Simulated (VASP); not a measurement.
# TiSi40H22Cl4 in VASP: single point with PBE+D3(BJ)

Aim: the single point of TiSi40H22Cl4 with PBE+D3(BJ).

Everything below comes from runs of VASP 6.6.1. Logs are shortened: lines on timing, memory, paths and dates and some standing lists are left out, and cuts for length are marked.

## 1. The cell of the first run

The cell holds a slab with vacuum, 67 atoms: a = 7.679 Å, b = 15.358 Å, c = 20.614 Å, α = 90.00°, β = 90.00°, γ = 90.00°.

## 2. Single point, PBE+D3(BJ)

INCAR

```
SYSTEM = TiSi40H22Cl4
PREC = Accurate ; ENCUT = 400
EDIFF = 1E-6 ; ISMEAR = 0
SIGMA = 0.02 ; LREAL = Auto
LASPH = .True. ; NELM = 120
ALGO = Normal ; ISIF = 2
LWAVE = .False. ; LCHARG = .False.
GGA = PE ; IVDW = 12
NBANDS = 150 ; GGA_COMPAT = .False.
NELMDL = -8
```

KPOINTS

```
regular mesh
0
Gamma
  2 1 1
  0 0 0
```

POSCAR

```
TiSi40H22Cl4
1.0
    7.6791800000      0.0000000000      0.0000000000
    0.0000000000     15.3583590000      0.0000000000
    0.0000000000      0.0000000000     20.6143620000
H Si Ti Cl
22 40 1 4
Direct
    0.4093920184      0.0000000000      0.0485098690
    0.0906079816      0.0000000000      0.0485098690
    0.9093920184      0.0000000000      0.0485098690
    0.5906079816      0.0000000000      0.0485098690
    0.4093920184      0.2500000163      0.0485098690
    0.0906079816      0.2500000163      0.0485098690
    0.9093920184      0.2500000163      0.0485098690
    0.5906079816      0.2500000163      0.0485098690
    0.4093920184      0.5000000326      0.0485098690
    0.0906079816      0.5000000326      0.0485098690
    0.9093920184      0.5000000326      0.0485098690
    0.5906079816      0.5000000326      0.0485098690
    0.4093920184      0.7499999837      0.0485098690
    0.0906079816      0.7499999837      0.0485098690
    0.9093920184      0.7499999837      0.0485098690
    0.5906079816      0.7499999837      0.0485098690
    0.2499865871      0.2425343098      0.4129275987
    0.7499611938      0.2249084684      0.4144180159
    0.2491784279      0.5132267712      0.4145749939
    0.7498558440      0.5139039268      0.4145547168
    0.2514022331      0.7414878113      0.4125390832
    0.7481564438      0.7394537398      0.4137692450
    0.2500000000      0.0000000000      0.0904951606
    0.7500000000      0.0000000000      0.0904951606
    0.2500000000      0.2500000163      0.0904951606
    0.7500000000      0.2500000163      0.0904951606
    0.2500000000      0.5000000326      0.0904951606
    0.7500000000      0.5000000326      0.0904951606
    0.2500000000      0.7499999837      0.0904951606
    0.7500000000      0.7499999837      0.0904951606
    0.2499830711      0.1244803563      0.1533636598
    0.7499897124      0.1252905991      0.1527463717
    0.2499568964      0.3753397091      0.1584272654
    0.7499373631      0.3750749022      0.1586909166
    0.2498378733      0.6250213971      0.1529118388
    0.7499602822      0.6249893625      0.1528849644
    0.2499003800      0.8745487718      0.1579197552
    0.7500084644      0.8754418359      0.1586705909
   -0.0016740069      0.1263431855      0.2168274720
    0.5016405397      0.1263253450      0.2168216994
    0.0005813121      0.3758529150      0.2265405546
    0.4992862519      0.3758300610      0.2265590369
   -0.0001713725      0.6253658350      0.2160606280
    0.4999415302      0.6251677018      0.2159517719
    0.0010549303      0.8752519068      0.2260917898
    0.4988429754      0.8752814672      0.2259951581
    0.0204390313      0.0047188635      0.2888071433
    0.4795500301      0.0046973768      0.2887890006
    0.0056568540      0.2452945005      0.2877810625
    0.4942749096      0.2452672190      0.2877779579
   -0.0000160173      0.5070375032      0.2875679587
    0.4995381017      0.5069764940      0.2876375704
   -0.0000164080      0.7443463198      0.2869923406
    0.4998482911      0.7442431838      0.2866482116
    0.2500075529      0.0397442852      0.3634792093
    0.7499895822      0.0522033637      0.3224056607
    0.2499656213      0.1986024679      0.3476909448
    0.7499686164      0.2062270455      0.3429305743
    0.2496847320      0.5475825900      0.3463806447
    0.7497757573      0.5476188569      0.3461417821
    0.2502715134      0.7046241724      0.3453080915
    0.7495390133      0.7047130491      0.3457069882
    0.2582482765      0.7081358106      0.5797283952
    0.0160863530      0.7229214397      0.5253852144
    0.2055492904      0.6315254774      0.6666459044
    0.4539570631      0.6417756611      0.5208029237
    0.3564215190      0.8359732313      0.6075928520
```

Potentials or basis: VASP PAW PBE potentials, release 64 (H, Si, Ti_sv, Cl).

Command:

```console
$ cat potpaw_PBE.64/H/POTCAR potpaw_PBE.64/Si/POTCAR potpaw_PBE.64/Ti_sv/POTCAR potpaw_PBE.64/Cl/POTCAR > POTCAR
$ mpirun -np 1 vasp_std > vasp.out
```

OUTCAR:

```text
SYSTEM = TiSi40H22Cl4
   PREC = Accurate
   ENCUT = 400
   EDIFF = 1E-6
   ISMEAR = 0
   LREAL = Auto
   LASPH = .True.
   NELM = 120
   ISIF = 2
   GGA = PE
   IVDW = 12
   NELMDL = -8
 IVDW          = 12

 ion  position               nearest neighbor table
   1  0.409  0.000  0.049-  23 1.50
   2  0.091  0.000  0.049-  23 1.50
   3  0.909  0.000  0.049-  24 1.50
   4  0.591  0.000  0.049-  24 1.50
   5  0.409  0.250  0.049-  25 1.50
   6  0.091  0.250  0.049-  25 1.50
[... 33 lines left out ...]
  40  0.502  0.126  0.217-  32 2.32  31 2.33  50 2.34  48 2.39  56 3.11
  41  0.001  0.376  0.227-  49 2.37  33 2.37  51 2.38  34 2.38
  42  0.499  0.376  0.227-  50 2.37  33 2.37  52 2.38  34 2.38
  43  1.000  0.625  0.216-  36 2.32  35 2.32  51 2.34  53 2.34
  44  0.500  0.625  0.216-  36 2.32  35 2.32  54 2.34  52 2.34
  45  0.001  0.875  0.226-  53 2.37  37 2.37  47 2.38  38 2.38
  46  0.499  0.875  0.226-  54 2.37  37 2.37  38 2.38  48 2.38
  47  0.020  0.005  0.289-  56 2.31  45 2.38  39 2.39  55 2.40
  48  0.480  0.005  0.289-  56 2.31  46 2.38  40 2.39  55 2.40
  49  0.006  0.245  0.288-  39 2.34  58 2.35  57 2.36  41 2.37
  50  0.494  0.245  0.288-  40 2.34  58 2.35  57 2.36  42 2.37
  51  1.000  0.507  0.288-  43 2.34  59 2.35  60 2.35  41 2.38
  52  0.500  0.507  0.288-  44 2.34  59 2.35  60 2.35  42 2.38
  53  1.000  0.744  0.287-  43 2.34  61 2.35  62 2.35  45 2.37
  54  0.500  0.744  0.287-  44 2.34  61 2.35  62 2.35  46 2.37
  55  0.250  0.040  0.363-  47 2.40  48 2.40  57 2.46
  56  0.750  0.052  0.322-  47 2.31  48 2.31  58 2.40  39 3.11  40 3.11
  57  0.250  0.199  0.348-  17 1.50  50 2.36  49 2.36  55 2.46
  58  0.750  0.206  0.343-  18 1.50  50 2.35  49 2.35  56 2.40
  59  0.250  0.548  0.346-  19 1.50  51 2.35  52 2.35  61 2.41
  60  0.750  0.548  0.346-  20 1.50  52 2.35  51 2.35  62 2.41
  61  0.250  0.705  0.345-  21 1.50  54 2.35  53 2.35  59 2.41
  62  0.750  0.705  0.346-  22 1.50  54 2.35  53 2.35  60 2.41
  63  0.258  0.708  0.580-  67 2.18  65 2.18  64 2.18  66 2.18
  64  0.016  0.723  0.525-  63 2.18
  65  0.206  0.632  0.667-  63 2.18
  66  0.454  0.642  0.521-  63 2.18
  67  0.356  0.836  0.608-  63 2.18

  LATTYP: Found a simple orthorhombic cell.
 ALAT       =     7.6791800000
 B/A-ratio  =     1.9999998698
 C/A-ratio  =     2.6844483395

  Lattice vectors:

 A1 = (   7.6791800000,   0.0000000000,   0.0000000000)
 A2 = (   0.0000000000,  15.3583590000,   0.0000000000)
 A3 = (   0.0000000000,   0.0000000000,  20.6143620000)

Analysis of symmetry for initial positions (statically):
=====================================================================
 Subroutine PRICEL returns:
 Original cell was already a primitive cell.

 Routine SETGRP: Setting up the symmetry group for a
 simple orthorhombic supercell.

 Subroutine GETGRP returns: Found  1 space group operations
 (whereof  1 operations were pure point group operations)
 out of a pool of  8 trial point group operations.

The static configuration has the point symmetry C_1 .

Analysis of symmetry for dynamics (positions and initial velocities):
=====================================================================
 Subroutine PRICEL returns:
 Original cell was already a primitive cell.

 Routine SETGRP: Setting up the symmetry group for a
 simple orthorhombic supercell.

 Subroutine GETGRP returns: Found  1 space group operations
 (whereof  1 operations were pure point group operations)
 out of a pool of  8 trial point group operations.

The dynamic configuration has the point symmetry C_1 .

 Subroutine INISYM returns: Found  1 space group operations
 (whereof  1 operations are pure point group operations),
 and found     1 'primitive' translations

----------------------------------------------------------------------------------------

                                     Primitive cell

  volume of cell :    2431.2497

  direct lattice vectors                    reciprocal lattice vectors
     7.679180000  0.000000000  0.000000000     0.130222237  0.000000000  0.000000000
     0.000000000 15.358359000  0.000000000     0.000000000  0.065111123  0.000000000
     0.000000000  0.000000000 20.614362000     0.000000000  0.000000000  0.048509869

  length of vectors
[... 166 lines left out ...]

 Following reciprocal coordinates:
            Coordinates               Weight
  0.000000  0.000000  0.000000      1.000000
  0.500000  0.000000  0.000000      1.000000
   k-points           NKPTS =      2   k-points in BZ     NKDIM =      2   number of bands    NBANDS=    150
   number of dos      NEDOS =    301   number of ions     NIONS =     67
   total plane-waves  NPLWV = 700000
   dimension x,y,z NGX =    50 NGY =  100 NGZ =  140
   dimension x,y,z NGXF=   100 NGYF=  200 NGZF=  280
   ions per type =              22  40   1   4
   NGX,Y,Z   is equivalent  to a cutoff of  10.82, 10.82, 11.29 a.u.
   NGXF,Y,Z  is equivalent  to a cutoff of  21.65, 21.65, 22.58 a.u.
 SYSTEM =  TiSi40H22Cl4
   PREC   = accura    normal or accurate (medium, high low for compatibility)
   ISTART =      0    job   : 0-new  1-cont  2-samecut
   ICHARG =      2    charge: 1-file 2-atom 10-const
   ISPIN  =      1    spin polarized calculation?
   LNONCOLLINEAR =      F non collinear calculations
   LSORBIT =      F    spin-orbit coupling
   LASPH  =      T    aspherical Exc in radial PAW
   ENCUT  =  400.0 eV  29.40 Ry    5.42 a.u.  12.52 25.05 33.62*2*pi/ulx,y,z
   NELM   =    120;   NELMIN=  2; NELMDL= -8     # of ELM steps
   EDIFF  = 0.1E-05   stopping-criterion for ELM
   LREAL  =      T    real-space projection
   EDIFFG = 0.1E-04   stopping-criterion for IOM
   NSW    =      0    number of steps for IOM
   IBRION =     -1    ionic relax: 0-MD 1-quasi-New 2-CG
   NFREE  =      0    steps in history (QN), initial steepest desc. (CG)
   ISIF   =      2    stress and relaxation
   ISYM   =      2    0-nonsym 1-usesym 2-fastsym
   POTIM  = 0.5000    time-step for ionic-motion
   TEBEG  =    0.0;   TEEND  =   0.0 temperature during run
   PSTRESS=    0.0 pullay stress
   NELECT =     222.0000    total number of electrons
   NUPDOWN=      -1.0000    fix difference up-down
   EMIN   =  10.00;   EMAX   =-10.00  energy-range for DOS
   EFERMI =   0.00;   METHOD = LEGACY
   ISMEAR =     0;   SIGMA  =   0.02  broadening in eV -4-tet -1-fermi 0-gaus
   EFERMI_NEDOS =   21; number of points for ismear=-14 and -15
   IALGO  =     38    algorithm
   IMIX   =      4    mixing-type and parameters
     AMIX     =   0.40;   BMIX     =  1.00
     AMIX_MAG =   1.60;   BMIX_MAG =  1.00
  volume/ion in A,a.u.               =      36.29       244.88
  Fermi-wavevector in a.u.,A,eV,Ry     =   0.737195  1.393097  7.394183  0.543457
  Thomas-Fermi vector in A             =   1.830818
   LORBIT       =      0    0 simple, 1 ext, 2 COOP (PROOUT), +10 PAW based schemes
   GGA     = PE    functional components
   LHFCALC =     F    Hartree Fock is set to
   AEXX    =    0.0000 exact exchange contribution
   IVDW    =    12    specifies the selected vdW correction
   LEPSILON=     F    determine dielectric tensor
   LRPA    =     F    only Hartree local field effects (RPA)
 non-spin polarized calculation
 Gauss-broadening in eV      SIGMA  =   0.02
  energy-cutoff  :      400.00
  volume of cell :     2431.25
 maximum number of plane-waves:     44181
   NGX = 25   NGY = 51   NGZ = 67

 number of electron     221.9999991 magnetization

 Free energy of the ion-electron system (eV)
  ---------------------------------------------------
  ext. energy  EPLUGINS =         0.00000000
  ---------------------------------------------------
  free energy    TOTEN  =      -305.19234722 eV

  energy without entropy =     -305.19234722  energy(sigma->0) =     -305.19234722

 E-fermi :  -0.6797     XC(G=0):  -4.6849

 val. band max:       -0.7610986868   @ k =   0.5000   0.0000   0.0000
 cond. band min:      -0.5982018289   @ k =   0.0000   0.0000   0.0000
 fundamental gap:      0.1628968580
 Fermi energy:        -0.6797142555

 k-point     1 :       0.0000    0.0000    0.0000
  band No.  band energies     occupation
      1     -59.9277      2.00000
      2     -36.1994      2.00000
      3     -36.1951      2.00000
      4     -36.1924      2.00000
      5     -16.9734      2.00000
      6     -16.6969      2.00000
[... 115 lines left out ...]
    122       0.9058      0.00000
    123       1.0619      0.00000

 k-point     2 :       0.5000    0.0000    0.0000
  band No.  band energies     occupation
      1     -59.9277      2.00000
      2     -36.1994      2.00000
      3     -36.1951      2.00000
      4     -36.1924      2.00000
      5     -16.9686      2.00000
      6     -16.7020      2.00000
[... 115 lines left out ...]
    122       1.4129      0.00000
    123       1.4524      0.00000
 [bands above 123 left out]

------------------------ aborting loop because EDIFF is reached ----------------------------------------

 Edisp (eV)  -10.58366

 E8    (eV) :    -4.3411

  FORCE on cell =-STRESS in cart. coord.  units (eV):
  Direction    XX          YY          ZZ          XY          YZ          ZX
  --------------------------------------------------------------------------------------
  -------------------------------------------------------------------------------------
  Total      23.26747    -6.70315    -2.10196    -0.00354    -0.31450     0.11565
  in kB      15.33311    -4.41733    -1.38518    -0.00233    -0.20726     0.07621
  external pressure =        3.18 kB  Pullay stress =        0.00 kB

 VOLUME and BASIS-vectors are now :
 -----------------------------------------------------------------------------
  energy-cutoff  :      400.00
  volume of cell :     2431.25
      direct lattice vectors                 reciprocal lattice vectors
     7.679180000  0.000000000  0.000000000     0.130222237  0.000000000  0.000000000
     0.000000000 15.358359000  0.000000000     0.000000000  0.065111123  0.000000000
     0.000000000  0.000000000 20.614362000     0.000000000  0.000000000  0.048509869

 POSITION                                       TOTAL-FORCE (eV/Angst)
 -----------------------------------------------------------------------------------
      3.14379      0.00000      1.00000        -0.617683     -0.066094      0.011841
      0.69580      0.00000      1.00000         0.618113     -0.064851      0.010775
      6.98338      0.00000      1.00000        -0.621342     -0.075361      0.009684
      4.53539      0.00000      1.00000         0.621407     -0.075904      0.009892
      3.14379      3.83959      1.00000        -0.621014      0.056588      0.016561
      0.69580      3.83959      1.00000         0.621292      0.056169      0.016171
[... 59 lines left out ...]
      3.48602      9.85662     10.73602         0.000951     -0.004556     -0.004881
      2.73703     12.83918     12.52514        -0.002475      0.007511     -0.012318
 -----------------------------------------------------------------------------------
    total drift:                               -0.000787     -0.000947     -0.003318

  FREE ENERGIE OF THE ION-ELECTRON SYSTEM (eV)
  ---------------------------------------------------
  free  energy   TOTEN  =      -315.7760116015 eV

  energy  without entropy=     -315.7760116007  energy(sigma->0) =     -315.77601160
```

Wall time 58 min (1 thread of Intel Xeon 8259CL, shared host); peak memory 1.5 GiB.

Results:

* Free energy: -315.7760 eV
* Largest force: 0.637 eV/Å
* Band gap on the k mesh: 0.16 eV (least direct gap 0.17 eV)
* Dispersion energy per atom: -0.158 eV

Forces on the atoms (eV/Å):
```
H   -0.618 -0.066  0.012
H    0.618 -0.065  0.011
H   -0.621 -0.075  0.010
H    0.621 -0.076  0.010
H   -0.621  0.057  0.017
H    0.621  0.056  0.016
H   -0.630  0.098  0.004
H    0.630  0.098  0.003
H   -0.622 -0.083  0.006
H    0.622 -0.086  0.004
H   -0.623 -0.089  0.007
H    0.623 -0.088  0.008
H   -0.623  0.078 -0.001
H    0.624  0.078 -0.002
H   -0.618  0.095  0.011
H    0.618  0.096  0.010
H    0.000 -0.002 -0.001
H    0.000  0.000 -0.002
H    0.000  0.003 -0.003
H    0.000  0.001 -0.002
H    0.002 -0.002 -0.009
H   -0.002  0.001 -0.004
Si  -0.003 -0.316 -0.023
Si   0.001 -0.241  0.006
Si  -0.001  0.259  0.093
Si  -0.001  0.308 -0.019
Si  -0.006 -0.221 -0.043
Si   0.003 -0.266 -0.013
Si  -0.002  0.197 -0.089
Si  -0.002  0.284  0.019
Si   0.000 -0.003  0.001
Si   0.000 -0.002  0.001
Si   0.000  0.000 -0.001
Si   0.000  0.000 -0.001
Si   0.000  0.002  0.001
Si   0.000 -0.004 -0.001
Si   0.000  0.000  0.001
Si   0.000  0.003 -0.002
Si   0.000  0.001 -0.001
Si   0.000  0.001 -0.001
Si  -0.001  0.001  0.002
Si   0.000  0.001  0.002
Si  -0.005 -0.001 -0.002
Si   0.005  0.000 -0.002
Si   0.000 -0.002  0.003
Si   0.000 -0.002  0.003
Si   0.000  0.003 -0.002
Si   0.001  0.002 -0.001
Si  -0.002 -0.004 -0.002
Si   0.002 -0.004 -0.002
Si   0.001  0.005 -0.001
Si   0.000  0.004 -0.001
Si   0.004 -0.005 -0.004
Si  -0.003 -0.007 -0.007
Si   0.000  0.001 -0.006
Si   0.000  0.003 -0.005
Si   0.000  0.004  0.002
Si   0.000  0.003  0.000
Si  -0.002 -0.002  0.003
Si   0.000 -0.003  0.000
Si   0.000  0.010  0.006
Si   0.000 -0.001 -0.001
Ti   0.005 -0.014 -0.009
Cl  -0.007 -0.020  0.005
Cl   0.013 -0.004  0.007
Cl   0.001 -0.005 -0.005
Cl  -0.002  0.008 -0.012
```

Caveat: there is no dipole correction, which matters where the two faces differ.
